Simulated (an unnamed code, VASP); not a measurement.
KBr: VASP beside the unnamed code

```
K Br
1.0
     0.00000    3.36113    3.36113
     3.36113    0.00000    3.36113
     3.36113    3.36113    0.00000
K Br
1 1
Cartesian
  0.0000 0.0000 0.0000
  3.3611 3.3611 3.3611
```

Alike in both runs: task single point; functional HSE06; k mesh 4 × 4 × 4; occupations fermi-dirac, width 0.05 eV; no spin polarisation.

|  | VASP | unnamed code |
| --- | --- | --- |
| version | VASP 6.6.1 | unnamed-code development build |
| potentials or method | VASP PAW PBE potentials, release 64 (K_sv, Br), cutoff 520 eV | plane waves, all-electron PAW datasets generated for the crystal |

|  | VASP | unnamed code | unnamed code less VASP |
| --- | --- | --- | --- |
| gap on the k mesh at the Fermi level (eV) | 5.44 | 5.45 | +0.004 |

The unnamed code ran all-electron here, and VASP with PAW potentials.

Command: `mpirun -np 1 vasp_std > vasp.out`.
